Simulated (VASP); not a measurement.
Set up this calculation in VASP 6.6.1, as the native input.

* Task: single point
* Functional: r2SCAN
* Potentials or basis: VASP PAW PBE potentials, release 64 (In_d, As)
* Cutoff: 520 eV
* k mesh: 8 × 8 × 8
* Occupations: fermi-dirac, width 0.02 eV
* Spin: non-collinear spin, zero start, spin-orbit coupling
* Starting moments: [[0.0, 0.0, 0.0], [0.0, 0.0, 0.0]] μB
* Dipole correction: no
* Further INCAR settings: ALGO = Normal; EDIFF = 1e-06; NBANDS = 30

InAs:

```
CELL_PARAMETERS angstrom
0.00000 3.08514 3.02130
3.08514 0.00000 3.02130
3.08514 3.08514 0.00000
ATOMIC_POSITIONS crystal
In 0.00000 0.00000 0.00000
As 0.25000 0.25000 0.25000
```

This cell differs from its parent crystal: epitaxial xy strain +1.0%.

These files were run (other wordings do the same):

POSCAR

```
InAs
1.0
    0.0000000000      3.0851363778      3.0212965019
    3.0851363778      0.0000000000      3.0212965019
    3.0851363778      3.0851363778      0.0000000000
In As
1 1
Direct
    0.0000000000      0.0000000000      0.0000000000
    0.2500000000      0.2500000000      0.2500000000
```

INCAR.step1

```
PREC     = Accurate       # precision mode
ENCUT    = 520            # plane-wave cutoff, eV
ISMEAR   = -1             # smearing method
SIGMA    = 0.02           # smearing width, eV
LREAL    = False          # projectors in reciprocal space
LASPH    = True           # aspherical terms in the spheres
NELM     = 150            # most SCF steps
MAGMOM   = 0 0 0 0 0 0    # initial moments
LSORBIT  = True           # spin-orbit coupling
GGA_COMPAT= False        
NBANDS   = 30             # bands
GGA      = PE             # functional
ALGO     = Normal         # electronic algorithm
EDIFF    = 1E-4           # SCF threshold, eV
LWAVE    = True           # write WAVECAR
LCHARG   = False          # write CHGCAR
```

INCAR.step2

```
PREC     = Accurate       # precision mode
ENCUT    = 520            # plane-wave cutoff, eV
EDIFF    = 1E-6           # SCF threshold, eV
ISMEAR   = -1             # smearing method
SIGMA    = 0.02           # smearing width, eV
LREAL    = False          # projectors in reciprocal space
LASPH    = True           # aspherical terms in the spheres
NELM     = 150            # most SCF steps
ALGO     = Normal         # electronic algorithm
ISIF     = 2              # what is computed and relaxed
LWAVE    = False          # write WAVECAR
LCHARG   = False          # write CHGCAR
MAGMOM   = 0 0 0 0 0 0    # initial moments
LORBIT   = 11             # projections on sites
LSORBIT  = True           # spin-orbit coupling
GGA_COMPAT= False        
LORBMOM  = True         
METAGGA  = R2SCAN         # meta-GGA
LMIXTAU  = True         
NBANDS   = 30             # bands
ISTART   = 1
```

KPOINTS

```
Automatic mesh
0
Gamma
  8 8 8
```

Potentials or basis: VASP PAW PBE potentials, release 64 (In_d, As).

The run is started by

```sh
$ cat potpaw_PBE.64/In_d/POTCAR potpaw_PBE.64/As/POTCAR > POTCAR
$ cp INCAR.step1 INCAR
$ mpirun -np 1 vasp_ncl > vasp.out
$ cp INCAR.step2 INCAR
$ mpirun -np 1 vasp_ncl > vasp.out
```

Results of the run:

```
Pressure                                              : -0.5 GPa
Net moment                                            : 0.00 μB per cell
Valence electrons inside the program's atomic spheres : In 11.45; As 2.83
```

Caveat: the cell differs from its parent crystal (epitaxial xy strain +1.0%); the PAW data sets were made with another functional, which shifts forces and pressure a little.

Run time: 27 min on 1 thread of Intel Xeon 8259CL (shared host), peak memory 0.52 GiB.
